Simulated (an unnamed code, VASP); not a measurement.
Two plane-wave programs on BaTiO3

The input POSCAR:

```
BaTiO3
1.0
   -3.8026815600     -0.0565824300     -0.0218151200
   -0.0219143800     -0.0316798600     -4.1303348800
   -0.1131648500     -7.9735119900     -0.0630727200
Ba Ti O
2 2 6
Direct
    0.0448632200      0.9091655200      0.4951147700
    0.0081490700      0.9218096000      0.0244139700
    0.4571922900      0.5205716900      0.2053866900
    0.5023170900      0.4706432600      0.7622527500
    0.4814408900      0.0399323300      0.2403903200
    0.4562898900      0.0729788900      0.6935651600
    0.5380255000      0.5405856500      0.4498035800
    0.5290554000      0.5579957200      0.0305001400
    0.9820232500      0.4573982800      0.2603804500
    0.0006434100      0.5089190600      0.8381921600
```

The input INCAR.step1:

```
SYSTEM = BaTiO3
PREC = Accurate
ENCUT = 520
ISMEAR = -1
SIGMA = 0.05
LREAL = .False.
LASPH = .True.
NELM = 100
NBANDS = 51
GGA = PE
ALGO = Normal
EDIFF = 1E-4
LWAVE = .True.
LCHARG = .False.
```

File INCAR.step2:

```
SYSTEM = BaTiO3
PREC = Accurate
ENCUT = 520
EDIFF = 1E-7
ISMEAR = -1
SIGMA = 0.05
LREAL = .False.
LASPH = .True.
NELM = 100
ALGO = Normal
ISIF = 2
LWAVE = .False.
LCHARG = .False.
METAGGA = R2SCAN
LMIXTAU = .True.
NBANDS = 51
ISTART = 1
```

Contents of KPOINTS:

```
regular mesh
0
Gamma
  7 7 4
  0 0 0
```

Contents of input.yaml:

```yaml
crystal:
  lattice:
    - [-3.80268156, -0.05658243, -0.02181512]
    - [-0.02191438, -0.03167986, -4.13033488]
    - [-0.11316485, -7.97351199, -0.06307272]
  atoms:
    - { symbol: Ba, position: [0.04486322, 0.90916552, 0.49511477] }
    - { symbol: Ba, position: [0.00814907, 0.9218096, 0.02441397] }
    - { symbol: Ti, position: [0.45719229, 0.52057169, 0.20538669] }
    - { symbol: Ti, position: [0.50231709, 0.47064326, 0.76225275] }
    - { symbol: O, position: [0.48144089, 0.03993233, 0.24039032] }
    - { symbol: O, position: [0.45628989, 0.07297889, 0.69356516] }
    - { symbol: O, position: [0.5380255, 0.54058565, 0.44980358] }
    - { symbol: O, position: [0.5290554, 0.55799572, 0.03050014] }
    - { symbol: O, position: [0.98202325, 0.45739828, 0.26038045] }
    - { symbol: O, position: [0.00064341, 0.50891906, 0.83819216] }
hamiltonian:
  xc: r2scan
  pseudopotentials: { kind: paw }
kpoints:
  mp_grid: { grid: [7, 7, 4] }
  band_path:
    path:
      - [[0.0, -0.5, 0.0], [0.0, 0.0, 0.0], [-0.5, 0.0, 0.0]]
      - [[-0.5, -0.5, 0.0], [0.0, 0.0, 0.0], [0.0, 0.0, -0.5]]
      - [[0.0, -0.5, -0.5], [0.0, 0.0, 0.0], [-0.5, 0.0, -0.5]]
      - [[-0.5, -0.5, -0.5], [0.0, 0.0, 0.0]]
    npoints: 10
scf:
  occupations: { method: fermi_dirac, width: 0.05 }
  n_extra_bands: 25
output:
  forces: true
  stress: true
  eigenvalues: true
  fatbands: false
```

Alike in both runs: functional r2SCAN; k mesh 7 × 7 × 4; occupations fermi-dirac, width 0.05 eV; no spin polarisation.

|  | VASP | unnamed code |
| --- | --- | --- |
| version | VASP 6.6.1 | unnamed code |
| potentials or method | VASP PAW PBE potentials, release 64 (Ba_sv, Ti_sv, O) | unnamed-code PAW |
| plane-wave cutoff (eV) | 520 | 500 |
| valence electrons in the cell | 80 | 80 |
| task | single point | band structure |

|  | VASP | unnamed code | unnamed code less VASP |
| --- | --- | --- | --- |
| gap on the k mesh at the Fermi level (eV) | 0.47 | 0.46 | -0.014 |
| least direct gap on the mesh (eV) | 0.59 | 0.56 | -0.031 |
| rms of the force components (eV/Å) | 7.726 | 6.978 | -0.7481 |

VASP's potentials were made for PBE, not for r2SCAN. Atom by atom the forces differ by 0.777 eV/Å (rms over components). With one functional, cell and mesh, what is left measures potentials, basis and numerics.

Spin-orbit coupling is off throughout.

Cost of the runs:

- unnamed code: 98 s of wall time on 4 threads of an Arm Neoverse V2, started by `dft run input.yaml --threads 4 --pin off --max-ram 11264MiB --backend cpu --events-out ev --progress --plain --runs-dir out`.

Each run was timed once on a host shared with other jobs, which can slow it. A time includes anything else that the run computed. The unnamed code was a development build. These times show the scale of the cost.
